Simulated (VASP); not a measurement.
# LaGe3 (P1) in VASP: single point with RPBE

Aim: the single point of LaGe3 with RPBE.

Program: VASP 6.6.1. These are calculated values, not measurements. Logs are shortened: lines on timing, memory, paths and dates and some standing lists are left out, and cuts for length are marked.

## (1) The cell of the first run

The typed cell holds 4 atoms: a = 4.391 Å, b = 4.386 Å, c = 5.896 Å, α = 68.19°, β = 68.08°, γ = 89.98°.

## (2) Single point, RPBE

The input, INCAR:

```
SYSTEM = LaGe3
PREC = Accurate
ENCUT = 410
EDIFF = 1E-6
ISMEAR = -1
SIGMA = 0.1
LREAL = .False.
LASPH = .True.
NELM = 200
ALGO = Normal
ISIF = 2
LWAVE = .False.
LCHARG = .False.
GGA = RP
NBANDS = 34
GGA_COMPAT = .False.
LMAXMIX = 6
```

The input, KPOINTS:

```
Automatic mesh
0
Gamma
  5 5 4
  0 0.5 0.5
```

The input, POSCAR:

```
LaGe3
1.0
    0.0009530000      4.3911820000     -0.0018960000
    4.3856750000      0.0009530000      0.0012020000
    2.1919400000      2.1982330000     -5.0131430000
La Ge
1 3
Direct
    0.9988360000      0.9846620000      0.0063990000
    0.4154960000      0.4354410000      0.1388290000
    0.7570570000      0.2691280000      0.4872060000
    0.2571570000      0.7610260000      0.4903260000
```

Potentials or basis: VASP PAW PBE potentials, release 64 (La, Ge_d).

Run with:

```bash
$ cat potpaw_PBE.64/La/POTCAR potpaw_PBE.64/Ge_d/POTCAR > POTCAR
$ mpirun -np 1 vasp_std > vasp.out
```

OUTCAR:

```text
SYSTEM = LaGe3
   PREC = Accurate
   ENCUT = 410
   EDIFF = 1E-6
   ISMEAR = -1
   LREAL = .False.
   LASPH = .True.
   NELM = 200
   ISIF = 2
   GGA = RP

 ion  position               nearest neighbor table
   1  0.999  0.985  0.006-   2 3.07   2 3.18   2 3.18   3 3.19   4 3.27   4 3.28   2 3.28
   2  0.415  0.435  0.139-   3 2.75   4 2.81   4 2.82   3 2.86   1 3.07   1 3.18   1 3.18   1 3.28

   3  0.757  0.269  0.487-   2 2.75   2 2.86   1 3.19
   4  0.257  0.761  0.490-   2 2.81   2 2.82   1 3.27   1 3.28

  LATTYP: Found a triclinic cell.
 ALAT       =     5.8952952751
 B/A-ratio  =     0.7439280076
 C/A-ratio  =     0.7448621838
 COS(alpha) =     0.0004342058
 COS(beta)  =     0.3718581850
 COS(gamma) =     0.3725917494

  Lattice vectors:

 A1 = (   2.1946880000,   2.1939020000,   5.0124490000)
 A2 = (   4.3856750000,   0.0009530000,   0.0012020000)
 A3 = (   0.0009530000,   4.3911820000,  -0.0018960000)

Analysis of symmetry for initial positions (statically):
=====================================================================
 Subroutine PRICEL returns:
 Original cell was already a primitive cell.

 Routine SETGRP: Setting up the symmetry group for a
 triclinic supercell.

 Subroutine GETGRP returns: Found  1 space group operations
 (whereof  1 operations were pure point group operations)
 out of a pool of  2 trial point group operations.

The static configuration has the point symmetry C_1 .

Analysis of symmetry for dynamics (positions and initial velocities):
=====================================================================
 Subroutine PRICEL returns:
 Original cell was already a primitive cell.

 Routine SETGRP: Setting up the symmetry group for a
 triclinic supercell.

 Subroutine GETGRP returns: Found  1 space group operations
 (whereof  1 operations were pure point group operations)
 out of a pool of  2 trial point group operations.

The dynamic configuration has the point symmetry C_1 .

 Subroutine INISYM returns: Found  1 space group operations
 (whereof  1 operations are pure point group operations),
 and found     1 'primitive' translations

----------------------------------------------------------------------------------------

                                     Primitive cell

  volume of cell :      96.5379

  direct lattice vectors                    reciprocal lattice vectors
     0.000953000  4.391182000 -0.001896000    -0.000076859  0.227772244  0.099843151
     4.385675000  0.000953000  0.001202000     0.227987753 -0.000006439  0.099682239
     2.191940000  2.198233000 -5.013143000     0.000054694 -0.000086146 -0.199489519

  length of vectors
     4.391182513  4.385675268  5.896476238     0.248694301  0.248827178  0.199489545

  position of ions in fractional coordinates (direct lattice)
     0.998836000  0.984662000  0.006399000
     0.415496000  0.435441000  0.138829000
     0.757057000  0.269128000  0.487206000
     0.257157000  0.761026000  0.490326000

  ion indices of the primitive-cell ions
   primitive index   ion index
                 1           1
                 2           2
                 3           3
                 4           4

----------------------------------------------------------------------------------------

 KPOINTS: Automatic mesh

Automatic generation of k-mesh.
 Grid dimensions read from file:
 generate k-points for:    5    5    4

 Generating k-lattice:

  Cartesian coordinates                     Fractional coordinates (reciprocal lattice)
    -0.000015372  0.045554449  0.019968630     0.200000000 -0.000000000 -0.000000000
     0.045597551 -0.000001288  0.019936448     0.000000000  0.200000000  0.000000000
     0.000013673 -0.000021537 -0.049872380     0.000000000  0.000000000  0.250000000

  Length of vectors
     0.049738860  0.049765436  0.049872386

  Shift w.r.t. Gamma in fractional coordinates (k-lattice)
     0.000000000  0.500000000  0.500000000

 Subroutine IBZKPT returns following result:
 ===========================================

 Found     50 irreducible k-points:

 Following reciprocal coordinates:
            Coordinates               Weight
 -0.000000  0.100000  0.125000      2.000000
  0.200000  0.100000  0.125000      2.000000
  0.400000  0.100000  0.125000      2.000000
 -0.400000  0.100000  0.125000      2.000000
 -0.200000  0.100000  0.125000      2.000000
  0.000000  0.300000  0.125000      2.000000
[... 16 lines left out ...]
  0.400000 -0.100000  0.125000      2.000000
 -0.400000 -0.100000  0.125000      2.000000
 [... further k-points ...]
   k-points           NKPTS =     50   k-points in BZ     NKDIM =     50   number of bands    NBANDS=     34
   number of dos      NEDOS =    301   number of ions     NIONS =      4
   total plane-waves  NPLWV =  36000
   dimension x,y,z NGX =    30 NGY =   30 NGZ =   40
   dimension x,y,z NGXF=    60 NGYF=   60 NGZF=   80
   ions per type =               1   3
   NGX,Y,Z   is equivalent  to a cutoff of  11.36, 11.37, 11.28 a.u.
   NGXF,Y,Z  is equivalent  to a cutoff of  22.72, 22.74, 22.56 a.u.
 SYSTEM =  LaGe3
   PREC   = accura    normal or accurate (medium, high low for compatibility)
   ISTART =      0    job   : 0-new  1-cont  2-samecut
   ICHARG =      2    charge: 1-file 2-atom 10-const
   ISPIN  =      1    spin polarized calculation?
   LNONCOLLINEAR =      F non collinear calculations
   LSORBIT =      F    spin-orbit coupling
   LASPH  =      T    aspherical Exc in radial PAW
   ENCUT  =  410.0 eV  30.13 Ry    5.49 a.u.   7.25  7.24  9.74*2*pi/ulx,y,z
   NELM   =    200;   NELMIN=  2; NELMDL= -5     # of ELM steps
   EDIFF  = 0.1E-05   stopping-criterion for ELM
   LREAL  =      F    real-space projection
[... 7 lines left out ...]
   TEBEG  =    0.0;   TEEND  =   0.0 temperature during run
   PSTRESS=    0.0 pullay stress
   NELECT =      53.0000    total number of electrons
   NUPDOWN=      -1.0000    fix difference up-down
   EMIN   =  10.00;   EMAX   =-10.00  energy-range for DOS
   EFERMI =   0.00;   METHOD = LEGACY
   ISMEAR =    -1;   SIGMA  =   0.10  broadening in eV -4-tet -1-fermi 0-gaus
   EFERMI_NEDOS =   21; number of points for ismear=-14 and -15
   IALGO  =     38    algorithm
   IMIX   =      4    mixing-type and parameters
     AMIX     =   0.40;   BMIX     =  1.00
     AMIX_MAG =   1.60;   BMIX_MAG =  1.00
  volume/ion in A,a.u.               =      24.13       162.87
  Fermi-wavevector in a.u.,A,eV,Ry     =   1.340502  2.533182 24.448936  1.796946
  Thomas-Fermi vector in A             =   2.468810
   LORBIT       =      0    0 simple, 1 ext, 2 COOP (PROOUT), +10 PAW based schemes
   GGA     = RP    functional components
   LHFCALC =     F    Hartree Fock is set to
   AEXX    =    0.0000 exact exchange contribution
   IVDW    =     0    specifies the selected vdW correction
   LEPSILON=     F    determine dielectric tensor
   LRPA    =     F    only Hartree local field effects (RPA)
 non-spin polarized calculation
  energy-cutoff  :      410.00
  volume of cell :       96.54
 maximum number of plane-waves:      1835
 NGX is ok and might be reduce to    30
   NGX = 15   NGY = 15   NGZ = 19

 number of electron      52.9999986 magnetization

 Free energy of the ion-electron system (eV)
  ---------------------------------------------------
  ext. energy  EPLUGINS =         0.00000000
  ---------------------------------------------------
  free energy    TOTEN  =       -18.54351614 eV

  energy without entropy =      -18.47903818  energy(sigma->0) =      -18.51127716

 E-fermi :   6.8787     XC(G=0): -10.3001

 val. band max:        6.8724993639   @ k =  -0.2000  -0.3000   0.3750
 cond. band min:       6.8927655811   @ k =  -0.2000  -0.1000   0.3750
 fundamental gap:      0.0202662172
 Fermi energy:         6.8787437975

 k-point     1 :      -0.0000    0.1000    0.1250
  band No.  band energies     occupation
      1     -25.9149      2.00000
      2     -17.8602      2.00000
      3     -17.8585      2.00000
      4     -17.8546      2.00000
      5     -17.8239      2.00000
      6     -17.8146      2.00000
[... 26 lines left out ...]
     33       8.9806      0.00000
     34       8.9973      0.00000

 k-point     2 :       0.2000    0.1000    0.1250
  band No.  band energies     occupation
      1     -25.9110      2.00000
      2     -17.8597      2.00000
      3     -17.8573      2.00000
      4     -17.8537      2.00000
      5     -17.8239      2.00000
      6     -17.8154      2.00000
[... 26 lines left out ...]
     33       8.9790      0.00000
     34       8.9959      0.00000

 k-point     3 :       0.4000    0.1000    0.1250
  band No.  band energies     occupation
      1     -25.9043      2.00000
      2     -17.8584      2.00000
      3     -17.8555      2.00000
      4     -17.8526      2.00000
      5     -17.8238      2.00000
      6     -17.8174      2.00000
[... 26 lines left out ...]
     33       8.9037      0.00000
     34       8.9559      0.00000

 k-point     4 :      -0.4000    0.1000    0.1250
  band No.  band energies     occupation
      1     -25.9041      2.00000
      2     -17.8587      2.00000
      3     -17.8554      2.00000
      4     -17.8528      2.00000
      5     -17.8238      2.00000
      6     -17.8174      2.00000
[... 26 lines left out ...]
     33       8.8914      0.00000
     34       8.9624      0.00000

 k-point     5 :      -0.2000    0.1000    0.1250
  band No.  band energies     occupation
      1     -25.9107      2.00000
      2     -17.8601      2.00000
      3     -17.8573      2.00000
      4     -17.8538      2.00000
      5     -17.8238      2.00000
      6     -17.8155      2.00000
[... 621 lines left out ...]
 k-point    22 :       0.2000   -0.1000    0.1250
  band No.  band energies     occupation
      1     -25.9109      2.00000
      2     -17.8599      2.00000
      3     -17.8571      2.00000
      4     -17.8538      2.00000
      5     -17.8238      2.00000
      6     -17.8154      2.00000
[... 26 lines left out ...]
     33       8.9585      0.00000
     34       8.9966      0.00000

 k-point    23 :       0.4000   -0.1000    0.1250
  band No.  band energies     occupation
      1     -25.9043      2.00000
      2     -17.8586      2.00000
      3     -17.8552      2.00000
      4     -17.8527      2.00000
      5     -17.8238      2.00000
      6     -17.8173      2.00000
[... 26 lines left out ...]
     33       8.9183      0.00000
     34       8.9561      0.00000

 k-point    24 :      -0.4000   -0.1000    0.1250
  band No.  band energies     occupation
      1     -25.9040      2.00000
      2     -17.8586      2.00000
      3     -17.8557      2.00000
      4     -17.8527      2.00000
      5     -17.8238      2.00000
      6     -17.8174      2.00000
[... 26 lines left out ...]
     33       8.8899      0.00000
     34       8.9640      0.00000

 [... further k-points ...]
[... 5 lines left out ...]
  --------------------------------------------------------------------------------------
  -------------------------------------------------------------------------------------
  Total       -0.3556680     -1.2301938     -0.2930123     -0.0555918     -0.0393138      0.3164162
  in kB       -5.9027935    -20.4167374     -4.8629373     -0.9226210     -0.6524653      5.2513564
  external PRESSURE =     -10.3941561 kB  Pullay stress =       0.0000000 kB

 VOLUME and BASIS-vectors are now :
 -----------------------------------------------------------------------------
  energy-cutoff  :      410.00
  volume of cell :       96.54
      direct lattice vectors                 reciprocal lattice vectors
     0.000953000  4.391182000 -0.001896000    -0.000076859  0.227772244  0.099843151
     4.385675000  0.000953000  0.001202000     0.227987753 -0.000006439  0.099682239
     2.191940000  2.198233000 -5.013143000     0.000054694 -0.000086146 -0.199489519

 POSITION                                       TOTAL-FORCE (eV/Angst)
 -----------------------------------------------------------------------------------
      4.33339      4.40108     -0.03279         0.322796     -0.257103      0.717991
      2.21440      2.13011     -0.69623        -0.231842      0.312732     -0.312116
      2.24896      4.39562     -2.44355        -0.068558     -0.074475     -0.396156
      4.41262      2.20780     -2.45765        -0.022396      0.018846     -0.009720
 -----------------------------------------------------------------------------------
    total drift:                                0.000845      0.000610     -0.000575

  FREE ENERGIE OF THE ION-ELECTRON SYSTEM (eV)
  ---------------------------------------------------
  free  energy   TOTEN  =       -18.5435161446 eV

  energy  without entropy=      -18.4790381810  energy(sigma->0) =      -18.51127716
```

Run time: 5.5 min. Hardware: 1 thread of Intel Xeon 8259CL, shared host; peak memory 0.26 GiB.

What came out:

* Free energy: -18.5435 eV
* Pressure: -1.0 GPa
* Largest force: 0.828 eV/Å
* Band gap on the k mesh: zero (an odd number of electrons rules out a gap without spin polarisation)

Forces on the atoms (eV/Å):
```
La   0.323 -0.257  0.718
Ge  -0.232  0.313 -0.312
Ge  -0.069 -0.074 -0.396
Ge  -0.022  0.019 -0.010
```

Levels at points of the mesh, in eV from the Fermi level:
```csv
k point,band 22,band 23,band 24,band 25,band 26,band 27,band 28,band 29,band 30,band 31
"(0.00, 0.10, 0.12)",-5.84,-3.03,-2.95,-2.24,-1.69,0.16,0.32,1.45,1.90,1.93
```

Caveat: the PAW data sets were made with another functional, which shifts forces and pressure a little; spin-orbit coupling is left out, which moves the levels of the heavy elements.

The gap in the log of VASP goes by the Fermi energy; the results here count the filled bands.